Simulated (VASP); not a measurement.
# BaTiO3 (Pm-3m) in VASP: settings compared

Aim: see how the results for BaTiO3 move with the level of theory and the settings. Levels: PBE, r2SCAN. Tasks: single point.

Program: VASP 6.6.1. These are calculated values, not measurements. Logs are shortened: lines on timing, memory, paths and dates and some standing lists are left out, and cuts for length are marked.

### 1 The cell of the first run

It takes space group Pm-3m (No. 221, cubic). Conventional cell: a = 3.979 Å, b = 3.979 Å, c = 3.979 Å, α = 90.00°, β = 90.00°, γ = 90.00°. Ba (site symmetry m-3m) has 12 O at 2.81 Å and 8 Ti at 3.45 Å within 3.7 Å. Ti (site symmetry m-3m) has 6 O at 1.99 Å within 2.6 Å. O (site symmetry 4/mmm) has 2 Ti at 1.99 Å within 2.6 Å.

### 2 Single point, PBE (12.60 Å³/atom)

Input file INCAR:

```
SYSTEM = BaTiO3
PREC = Accurate
ENCUT = 600
EDIFF = 1E-6
ISMEAR = 0
SIGMA = 0.01
LREAL = .FALSE.
LASPH = .TRUE.
NELM = 120
ALGO = Normal
ISIF = 2
LWAVE = .FALSE.
LCHARG = .FALSE.
GGA = PE
NBANDS = 28
GGA_COMPAT = .FALSE.
```

Input file KPOINTS:

```
regular mesh
0
G
  6 6 6
  0 0 0
```

Input file POSCAR:

```
BaTiO3
1.0
    3.9787094913      0.0000000000      0.0000000000
    0.0000000000      3.9787094913      0.0000000000
    0.0000000000      0.0000000000      3.9787094913
Ba Ti O
1 1 3
Direct
    0.0000000000      0.0000000000      0.0000000000
    0.5000000000      0.5000000000      0.5000000000
    0.5000000000      0.5000000000      0.0000000000
    0.5000000000      0.0000000000      0.5000000000
    0.0000000000      0.5000000000      0.5000000000
```

Potentials or basis: VASP PAW PBE potentials, release 64 (Ba_sv, Ti_sv, O).

Run with:

```console
cat potpaw_PBE.64/Ba_sv/POTCAR potpaw_PBE.64/Ti_sv/POTCAR potpaw_PBE.64/O/POTCAR > POTCAR
mpirun -np 1 vasp_std > vasp.out
```

OUTCAR:

```text
SYSTEM = BaTiO3
   PREC = Accurate
   ENCUT = 600
   EDIFF = 1E-6
   ISMEAR = 0
   LREAL = .FALSE.
   LASPH = .TRUE.
   NELM = 120
   ISIF = 2
   GGA = PE

 ion  position               nearest neighbor table
   1  0.000  0.000  0.000-   3 2.81   4 2.81   5 2.81   4 2.81   5 2.81   3 2.81   5 2.81   5 2.81
                             3 2.81   4 2.81   4 2.81   3 2.81   2 3.45   2 3.45   2 3.45   2 3.45
   2  0.500  0.500  0.500-   3 1.99   4 1.99   5 1.99   3 1.99   4 1.99   5 1.99   1 3.45   1 3.45
                             1 3.45   1 3.45   1 3.45   1 3.45   1 3.45   1 3.45
   3  0.500  0.500  0.000-   2 1.99   2 1.99   1 2.81   1 2.81   1 2.81   1 2.81
   4  0.500  0.000  0.500-   2 1.99   2 1.99   1 2.81   1 2.81   1 2.81   1 2.81
   5  0.000  0.500  0.500-   2 1.99   2 1.99   1 2.81   1 2.81   1 2.81   1 2.81

  LATTYP: Found a simple cubic cell.
 ALAT       =     3.9787094913

  Lattice vectors:

 A1 = (   3.9787094913,   0.0000000000,   0.0000000000)
 A2 = (   0.0000000000,   3.9787094913,   0.0000000000)
 A3 = (   0.0000000000,   0.0000000000,   3.9787094913)

Analysis of symmetry for initial positions (statically):
=====================================================================
 Subroutine PRICEL returns:
 Original cell was already a primitive cell.

 Routine SETGRP: Setting up the symmetry group for a
 simple cubic supercell.

 Subroutine GETGRP returns: Found 48 space group operations
 (whereof 48 operations were pure point group operations)
 out of a pool of 48 trial point group operations.

The static configuration has the point symmetry O_h .

Analysis of symmetry for dynamics (positions and initial velocities):
=====================================================================
 Subroutine PRICEL returns:
 Original cell was already a primitive cell.

 Routine SETGRP: Setting up the symmetry group for a
 simple cubic supercell.

 Subroutine GETGRP returns: Found 48 space group operations
 (whereof 48 operations were pure point group operations)
 out of a pool of 48 trial point group operations.

The dynamic configuration has the point symmetry O_h .

 Subroutine INISYM returns: Found 48 space group operations
 (whereof 48 operations are pure point group operations),
 and found     1 'primitive' translations

----------------------------------------------------------------------------------------

                                     Primitive cell

  volume of cell :      62.9835
[... 91 lines left out ...]
   LREAL  =      F    real-space projection
   EDIFFG = 0.1E-04   stopping-criterion for IOM
   NSW    =      0    number of steps for IOM
   IBRION =     -1    ionic relax: 0-MD 1-quasi-New 2-CG
   NFREE  =      0    steps in history (QN), initial steepest desc. (CG)
   ISIF   =      2    stress and relaxation
   ISYM   =      2    0-nonsym 1-usesym 2-fastsym
   POTIM  = 0.5000    time-step for ionic-motion
   TEBEG  =    0.0;   TEEND  =   0.0 temperature during run
   PSTRESS=    0.0 pullay stress
   NELECT =      40.0000    total number of electrons
   NUPDOWN=      -1.0000    fix difference up-down
   EMIN   =  10.00;   EMAX   =-10.00  energy-range for DOS
   EFERMI =   0.00;   METHOD = LEGACY
   ISMEAR =     0;   SIGMA  =   0.01  broadening in eV -4-tet -1-fermi 0-gaus
   EFERMI_NEDOS =   21; number of points for ismear=-14 and -15
   IALGO  =     38    algorithm
   IMIX   =      4    mixing-type and parameters
     AMIX     =   0.40;   BMIX     =  1.00
     AMIX_MAG =   1.60;   BMIX_MAG =  1.00
  volume/ion in A,a.u.               =      12.60        85.01
  Fermi-wavevector in a.u.,A,eV,Ry     =   1.407190  2.659203 26.942017  1.980182
  Thomas-Fermi vector in A             =   2.529474
   LORBIT       =      0    0 simple, 1 ext, 2 COOP (PROOUT), +10 PAW based schemes
   GGA     = PE    functional components
   LHFCALC =     F    Hartree Fock is set to
   AEXX    =    0.0000 exact exchange contribution
   IVDW    =     0    specifies the selected vdW correction
   LEPSILON=     F    determine dielectric tensor
   LRPA    =     F    only Hartree local field effects (RPA)
 non-spin polarized calculation
 Gauss-broadening in eV      SIGMA  =   0.01
  energy-cutoff  :      600.00
  volume of cell :       62.98
 maximum number of plane-waves:      2176
 NGX is ok and might be reduce to    32

 number of electron      39.9999984 magnetization

 Free energy of the ion-electron system (eV)
  ---------------------------------------------------
  ext. energy  EPLUGINS =         0.00000000
  ---------------------------------------------------
  free energy    TOTEN  =       -39.93243722 eV

  energy without entropy =      -39.93243722  energy(sigma->0) =      -39.93243722

 E-fermi :   4.1926     XC(G=0): -11.3545

 val. band max:        3.9716253513   @ k =   0.5000   0.5000   0.5000
 cond. band min:       5.7537290686   @ k =   0.0000   0.0000   0.0000
 fundamental gap:      1.7821037173
 Fermi energy:         4.1925658986

 k-point     1 :       0.0000    0.0000    0.0000
  band No.  band energies     occupation
      1     -52.5890      2.00000
      2     -28.8103      2.00000
      3     -28.8103      2.00000
      4     -28.8103      2.00000
      5     -20.8001      2.00000
      6     -12.9622      2.00000
[... 609 lines left out ...]
     27      11.8384      0.00000
     28      11.8384      0.00000

------------------------ aborting loop because EDIFF is reached ----------------------------------------

  FORCE on cell =-STRESS in cart. coord.  units (eV):
  Direction    XX          YY          ZZ          XY          YZ          ZX
  --------------------------------------------------------------------------------------
  -------------------------------------------------------------------------------------
  Total        2.7636280      2.7636280      2.7636280      0.0000000      0.0000000     -0.0000000
  in kB       70.3013193     70.3013193     70.3013193      0.0000000      0.0000000     -0.0000000
  external PRESSURE =      70.3013193 kB  Pullay stress =       0.0000000 kB

 VOLUME and BASIS-vectors are now :
 -----------------------------------------------------------------------------
  energy-cutoff  :      600.00
  volume of cell :       62.98
      direct lattice vectors                 reciprocal lattice vectors
     3.978709491  0.000000000  0.000000000     0.251337777  0.000000000  0.000000000
     0.000000000  3.978709491  0.000000000     0.000000000  0.251337777  0.000000000
     0.000000000  0.000000000  3.978709491     0.000000000  0.000000000  0.251337777

 POSITION                                       TOTAL-FORCE (eV/Angst)
 -----------------------------------------------------------------------------------
      0.00000      0.00000      0.00000         0.000000      0.000000      0.000000
      1.98935      1.98935      1.98935         0.000000      0.000000      0.000000
      1.98935      1.98935      0.00000         0.000000      0.000000      0.000000
      1.98935      0.00000      1.98935         0.000000      0.000000      0.000000
      0.00000      1.98935      1.98935         0.000000      0.000000      0.000000
 -----------------------------------------------------------------------------------
    total drift:                                0.000000     -0.000000     -0.000000

  FREE ENERGIE OF THE ION-ELECTRON SYSTEM (eV)
  ---------------------------------------------------
  free  energy   TOTEN  =       -39.9324372221 eV

  energy  without entropy=      -39.9324372221  energy(sigma->0) =      -39.93243722
```

OSZICAR:

```text
N       E                     dE             d eps       ncg     rms          rms(c)
DAV:   1     0.469979349849E+03    0.46998E+03   -0.22897E+04  1120   0.174E+03
DAV:   2     0.148917150337E+01   -0.46849E+03   -0.44487E+03  1252   0.457E+02
DAV:   3    -0.484697941184E+02   -0.49959E+02   -0.49445E+02  1560   0.143E+02
DAV:   4    -0.507854088490E+02   -0.23156E+01   -0.23102E+01  1632   0.270E+01
DAV:   5    -0.508645599840E+02   -0.79151E-01   -0.79136E-01  1556   0.367E+00    0.233E+01
DAV:   6    -0.401038718749E+02    0.10761E+02   -0.56393E+01  1532   0.669E+01    0.977E+00
DAV:   7    -0.400669281617E+02    0.36944E-01   -0.91394E+00  1436   0.221E+01    0.671E+00
DAV:   8    -0.399160601459E+02    0.15087E+00   -0.68962E-01  1376   0.750E+00    0.319E+00
DAV:   9    -0.399562570749E+02   -0.40197E-01   -0.26336E-01  1556   0.405E+00    0.142E+00
DAV:  10    -0.399338485361E+02    0.22409E-01   -0.12823E-01  1208   0.389E+00    0.351E-01
DAV:  11    -0.399324859909E+02    0.13625E-02   -0.10457E-02  1532   0.760E-01    0.107E-01
DAV:  12    -0.399327734400E+02   -0.28745E-03   -0.19181E-03  1668   0.367E-01    0.164E-01
DAV:  13    -0.399324358270E+02    0.33761E-03   -0.12643E-03  1452   0.360E-01    0.136E-02
DAV:  14    -0.399324362296E+02   -0.40257E-06   -0.48526E-05  1316   0.588E-02    0.646E-03
DAV:  15    -0.399324372221E+02   -0.99259E-06   -0.60294E-06  1428   0.202E-02
   1 F= -.39932437E+02 E0= -.39932437E+02  d E =0.000000E+00
```

It took 35 s on 1 thread of Intel Xeon (Emerald Rapids), shared host; peak memory 0.2 GiB.

What came out:

```
Free energy            : -39.9324 eV
Pressure               : 7.0 GPa
Band gap on the k mesh : 1.78 eV (least direct gap 1.91 eV)
```

Caveat: the cell stands under pressure; spin-orbit coupling is left out, which moves the levels of the heavy elements. A k mesh can miss the band edges.

(Part 1 of 2 ends here.)
